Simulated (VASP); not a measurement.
# CuO (C2/c) in VASP: single point with PBE

Aim: the single point of CuO with PBE.

All numbers are computed with VASP 6.6.1; they aren't measurements. Logs are shortened: lines on timing, memory, paths and dates and some standing lists are left out, and cuts for length are marked.

### Step 1. The cell of the first run

The structure is monoclinic, space group C2/c (No. 15). The conventional cell has a = 4.231 Å, b = 4.094 Å, c = 5.160 Å, α = 90.00°, β = 90.12°, γ = 90.00°. Within 2.6 Å of Cu (site symmetry -1) lie 4 O at 1.96 Å. Within 2.6 Å of O (site symmetry 2) lie 4 Cu at 1.96 Å and 2 O at 2.58 Å.

### Step 2. Single point, PBE, collinear spin

INCAR

```
SYSTEM = CuO
PREC     = Accurate       ! precision mode
ENCUT    = 820            ! plane-wave cutoff, eV
EDIFF    = 1E-6           ! SCF threshold, eV
ISMEAR   = 0              ! smearing method
SIGMA    = 0.1            ! smearing width, eV
LREAL    = .False.        ! projectors in reciprocal space
LASPH    = .True.         ! aspherical terms in the spheres
NELM     = 200            ! most SCF steps
ALGO     = Normal         ! electronic algorithm
ISIF     = 2              ! what is computed and relaxed
LWAVE    = .False.        ! write WAVECAR
LCHARG   = .False.        ! write CHGCAR
ISPIN    = 2              ! spin polarisation
MAGMOM   = 1 1 0 0        ! initial moments
LORBIT   = 11             ! projections on sites
LMAXMIX  = 4              ! l up to which the mixer works
GGA      = PE             ! functional
NBANDS   = 37             ! bands
GGA_COMPAT= .False.
```

KPOINTS

```
regular mesh
0
Gamma
  6 6 4
  0 0 0
```

POSCAR

```
CuO
1.0
    2.1091193989     -2.0472261846      0.1642059639
    2.1091193989      2.0472261846      0.1642059639
   -0.4109069079      0.0000000000      5.1436703020
Cu O
2 2
Direct
    0.0000000000      0.5000000000      0.0000000000
    0.5000000000      0.0000000000      0.5000000000
    0.5000199997      0.4999800003      0.2500000000
    0.4999800003      0.5000199997      0.7500000000
```

Potentials or basis: VASP PAW PBE potentials, release 64 (Cu_sv_GW, O).

The run is started by

```sh
cat potpaw_PBE.64/Cu_sv_GW/POTCAR potpaw_PBE.64/O/POTCAR > POTCAR
mpirun -np 1 vasp_std > vasp.out
```

OUTCAR:

```text
SYSTEM = CuO
   PREC = Accurate
   ENCUT = 820
   EDIFF = 1E-6
   ISMEAR = 0
   LREAL = .False.
   LASPH = .True.
   NELM = 200
   ISIF = 2
   ISPIN = 2
   LORBIT = 11
   GGA = PE

 ion  position               nearest neighbor table
   1  0.000  0.500  0.000-   3 1.96   4 1.96   4 1.96   3 1.96
   2  0.500  0.000  0.500-   4 1.96   3 1.96   4 1.96   3 1.96
   3  0.500  0.500  0.250-   2 1.96   1 1.96   2 1.96   1 1.96
   4  0.500  0.500  0.750-   1 1.96   2 1.96   2 1.96   1 1.96

  LATTYP: Found a base centered monoclinic cell.
 ALAT       =     4.2310037757
 B/A-ratio  =     0.9677260022
 C/A-ratio  =     1.2195822349
 COS(beta)  =    -0.0020181539

  Lattice vectors:

 A1 = (   2.1091193989,  -2.0472261846,   0.1642059639)
 A2 = (   2.1091193989,   2.0472261846,   0.1642059639)
 A3 = (  -0.4109069079,   0.0000000000,   5.1436703020)

Analysis of symmetry for initial positions (statically):
=====================================================================
 Subroutine PRICEL returns:
 Original cell was already a primitive cell.

 Routine SETGRP: Setting up the symmetry group for a
 base centered monoclinic supercell.

 Subroutine GETGRP returns: Found  4 space group operations
 (whereof  2 operations were pure point group operations)
 out of a pool of  4 trial point group operations.

The static configuration has the point symmetry S_2 .
 The point group associated with its full space group is C_2h.

Analysis of symmetry for dynamics (positions and initial velocities):
=====================================================================
 Subroutine PRICEL returns:
 Original cell was already a primitive cell.

 Routine SETGRP: Setting up the symmetry group for a
 base centered monoclinic supercell.

 Subroutine GETGRP returns: Found  4 space group operations
 (whereof  2 operations were pure point group operations)
 out of a pool of  4 trial point group operations.

The dynamic configuration has the point symmetry S_2 .
 The point group associated with its full space group is C_2h.

Analysis of structural, dynamic, and magnetic symmetry:
=====================================================================
 Subroutine PRICEL returns:
 Original cell was already a primitive cell.

 Routine SETGRP: Setting up the symmetry group for a
 base centered monoclinic supercell.

 Subroutine GETGRP returns: Found  4 space group operations
 (whereof  2 operations were pure point group operations)
 out of a pool of  4 trial point group operations.

The overall configuration has the point symmetry S_2 .
 The point group associated with its full space group is C_2h.

 Subroutine INISYM returns: Found  4 space group operations
 (whereof  2 operations are pure point group operations),
 and found     1 'primitive' translations

----------------------------------------------------------------------------------------

                                     Primitive cell

  volume of cell :      44.6954

  direct lattice vectors                    reciprocal lattice vectors
     2.109119399 -2.047226185  0.164205964     0.235600437 -0.244232906  0.018821161
     2.109119399  2.047226185  0.164205964     0.235600437  0.244232906  0.018821161
    -0.410906908  0.000000000  5.143670302    -0.015042565  0.000000000  0.193212016

  length of vectors
     2.943889143  2.943889143  5.160057041     0.339869849  0.339869849  0.193796702

  position of ions in fractional coordinates (direct lattice)
     1.000000000  0.500000000  0.000000000
     0.500000000  1.000000000  0.500000000
     0.500020000  0.499980000  0.250000000
     0.499980000  0.500020000  0.750000000

  ion indices of the primitive-cell ions
   primitive index   ion index
[... 21 lines left out ...]
     0.056644975  0.056644975  0.048449175

  Shift w.r.t. Gamma in fractional coordinates (k-lattice)
     0.000000000  0.000000000  0.000000000

 Subroutine IBZKPT returns following result:
 ===========================================

 Found     47 irreducible k-points:

 Following reciprocal coordinates:
            Coordinates               Weight
  0.000000  0.000000  0.000000      1.000000
  0.166667 -0.000000  0.000000      4.000000
  0.333333  0.000000  0.000000      4.000000
  0.500000  0.000000 -0.000000      2.000000
  0.166667  0.166667  0.000000      2.000000
  0.333333  0.166667  0.000000      4.000000
[... 16 lines left out ...]
 -0.333333  0.166667  0.250000      4.000000
 -0.166667  0.166667  0.250000      4.000000
 [... further k-points ...]
   k-points           NKPTS =     47   k-points in BZ     NKDIM =     47   number of bands    NBANDS=     37
   number of dos      NEDOS =    301   number of ions     NIONS =      4
   total plane-waves  NPLWV =  37632
   dimension x,y,z NGX =    28 NGY =   28 NGZ =   48
   dimension x,y,z NGXF=    56 NGYF=   56 NGZF=   96
   ions per type =               2   2
   NGX,Y,Z   is equivalent  to a cutoff of  15.81, 15.81, 15.46 a.u.
   NGXF,Y,Z  is equivalent  to a cutoff of  31.62, 31.62, 30.93 a.u.
 SYSTEM =  CuO
   PREC   = accura    normal or accurate (medium, high low for compatibility)
   ISTART =      0    job   : 0-new  1-cont  2-samecut
   ICHARG =      2    charge: 1-file 2-atom 10-const
   ISPIN  =      2    spin polarized calculation?
   LNONCOLLINEAR =      F non collinear calculations
   LSORBIT =      F    spin-orbit coupling
   LASPH  =      T    aspherical Exc in radial PAW
   ENCUT  =  820.0 eV  60.27 Ry    7.76 a.u.   6.87  6.87 12.05*2*pi/ulx,y,z
   NELM   =    200;   NELMIN=  2; NELMDL= -5     # of ELM steps
   EDIFF  = 0.1E-05   stopping-criterion for ELM
   LREAL  =      F    real-space projection
   EDIFFG = 0.1E-04   stopping-criterion for IOM
   NSW    =      0    number of steps for IOM
   IBRION =     -1    ionic relax: 0-MD 1-quasi-New 2-CG
   NFREE  =      0    steps in history (QN), initial steepest desc. (CG)
   ISIF   =      2    stress and relaxation
   ISYM   =      2    0-nonsym 1-usesym 2-fastsym
   POTIM  = 0.5000    time-step for ionic-motion
   TEBEG  =    0.0;   TEEND  =   0.0 temperature during run
   PSTRESS=    0.0 pullay stress
   NELECT =      50.0000    total number of electrons
   NUPDOWN=      -1.0000    fix difference up-down
   EMIN   =  10.00;   EMAX   =-10.00  energy-range for DOS
   EFERMI =   0.00;   METHOD = LEGACY
   ISMEAR =     0;   SIGMA  =   0.10  broadening in eV -4-tet -1-fermi 0-gaus
   EFERMI_NEDOS =   21; number of points for ismear=-14 and -15
   IALGO  =     38    algorithm
   IMIX   =      4    mixing-type and parameters
     AMIX     =   0.40;   BMIX     =  1.00
     AMIX_MAG =   1.60;   BMIX_MAG =  1.00
  volume/ion in A,a.u.               =      11.17        75.40
  Fermi-wavevector in a.u.,A,eV,Ry     =   1.699458  3.211511 39.295788  2.888159
  Thomas-Fermi vector in A             =   2.779772
   LORBIT       =     11    0 simple, 1 ext, 2 COOP (PROOUT), +10 PAW based schemes
   GGA     = PE    functional components
   LHFCALC =     F    Hartree Fock is set to
   AEXX    =    0.0000 exact exchange contribution
   IVDW    =     0    specifies the selected vdW correction
   LEPSILON=     F    determine dielectric tensor
   LRPA    =     F    only Hartree local field effects (RPA)
 spin polarized calculation
 Gauss-broadening in eV      SIGMA  =   0.10
  energy-cutoff  :      820.00
  volume of cell :       44.70
 maximum number of plane-waves:      2409
   NGX = 13   NGY = 13   NGZ = 25

 number of electron      49.9999985 magnetization       0.0103249

 number of electron      49.9999985 magnetization      -0.0000178

 Free energy of the ion-electron system (eV)
  ---------------------------------------------------
  ext. energy  EPLUGINS =         0.00000000
  ---------------------------------------------------
  free energy    TOTEN  =       -19.91962967 eV

  energy without entropy =      -19.91106424  energy(sigma->0) =      -19.91534695

 E-fermi :   4.8400     XC(G=0): -11.6093

 val. band max:        4.8395010848   @ k =  -0.3333   0.1667   0.5000
 cond. band min:       4.8591882378   @ k =   0.3333   0.1667   0.5000
 fundamental gap:      0.0196871530
 Fermi energy:         4.8400183062

 spin component 1

 k-point     1 :       0.0000    0.0000    0.0000
  band No.  band energies     occupation
      1    -107.8877      1.00000
      2    -107.8871      1.00000
      3     -65.3799      1.00000
      4     -65.3799      1.00000
      5     -65.3452      1.00000
      6     -65.3401      1.00000
[... 949 lines left out ...]
     36      23.6909      0.00000
     37      25.0859      0.00000

 [... further k-points ...]

 spin component 2

 k-point     1 :       0.0000    0.0000    0.0000
  band No.  band energies     occupation
      1    -107.8877      1.00000
      2    -107.8871      1.00000
      3     -65.3800      1.00000
      4     -65.3799      1.00000
      5     -65.3452      1.00000
      6     -65.3401      1.00000
[... 949 lines left out ...]
     36      23.6906      0.00000
     37      24.9975      0.00000

 [... further k-points ...]

------------------------ aborting loop because EDIFF is reached ----------------------------------------

  FORCE on cell =-STRESS in cart. coord.  units (eV):
  Direction    XX          YY          ZZ          XY          YZ          ZX
  --------------------------------------------------------------------------------------
  -------------------------------------------------------------------------------------
  Total       -0.2334578     -0.1004742     -0.1859475      0.0000000      0.0000000      0.0254613
  in kB       -8.3686654     -3.6016576     -6.6655802      0.0000000      0.0000000      0.9126999
  external PRESSURE =      -6.2119677 kB  Pullay stress =       0.0000000 kB

 VOLUME and BASIS-vectors are now :
 -----------------------------------------------------------------------------
  energy-cutoff  :      820.00
  volume of cell :       44.70
      direct lattice vectors                 reciprocal lattice vectors
     2.109119399 -2.047226185  0.164205964     0.235600437 -0.244232906  0.018821161
     2.109119399  2.047226185  0.164205964     0.235600437  0.244232906  0.018821161
    -0.410906908  0.000000000  5.143670302    -0.015042565  0.000000000  0.193212016

 POSITION                                       TOTAL-FORCE (eV/Angst)
 -----------------------------------------------------------------------------------
      1.05456      1.02361      0.08210         0.000000      0.000000      0.000000
      0.84911     -1.02361      2.65394         0.000000     -0.000000      0.000000
      2.00639     -0.00008      1.45012         0.000000     -0.009958      0.000000
      1.80094      0.00008      4.02196        -0.000000      0.009958     -0.000000
 -----------------------------------------------------------------------------------
    total drift:                               -0.000000      0.000000      0.000000

  FREE ENERGIE OF THE ION-ELECTRON SYSTEM (eV)
  ---------------------------------------------------
  free  energy   TOTEN  =       -19.9196296660 eV

  energy  without entropy=      -19.9110642367  energy(sigma->0) =      -19.91534695

 total charge

# of ion       s       p       d       f       tot
--------------------------------------------------
    1        2.248   6.360   8.846   0.012  17.466
    2        2.248   6.360   8.846   0.012  17.466
    3        1.573   3.378   0.000   0.000   4.950
    4        1.573   3.378   0.000   0.000   4.950
--------------------------------------------------
tot          7.642  19.475  17.692   0.024  44.832

 magnetization (x)

# of ion       s       p       d       f       tot
--------------------------------------------------
    1        0.000  -0.000  -0.000  -0.000  -0.000
    2        0.000  -0.000  -0.000  -0.000  -0.000
    3       -0.000  -0.000   0.000   0.000  -0.000
    4       -0.000  -0.000   0.000   0.000  -0.000
--------------------------------------------------
tot         -0.000  -0.000  -0.000  -0.000  -0.000
```

It took 6.6 min on 1 thread of Intel Xeon Platinum 8259CL at 2.50GHz (Skylake/Cascade Lake), shared host; peak memory 0.38 GiB.

Results:

```
Free energy                                           : -19.9196 eV
Pressure                                              : -0.6 GPa
Largest force                                         : 0.010 eV/Å
Band gap on the k mesh                                : zero (filled and empty bands overlap)
Net moment                                            : 0.00 μB per cell
Valence electrons inside the program's atomic spheres : Cu 17.47; O 4.95
```

Forces on the atoms (eV/Å):
```
Cu   0.000  0.000  0.000
Cu   0.000  0.000  0.000
O    0.000 -0.010  0.000
O    0.000  0.010  0.000
```

Caveat: semilocal functionals often make such compounds metallic where correlation or magnetic order opens a gap, which also shifts bond lengths. With open d or f shells a metallic result of PBE can be an artefact of self-interaction; +U or a hybrid may open a gap.
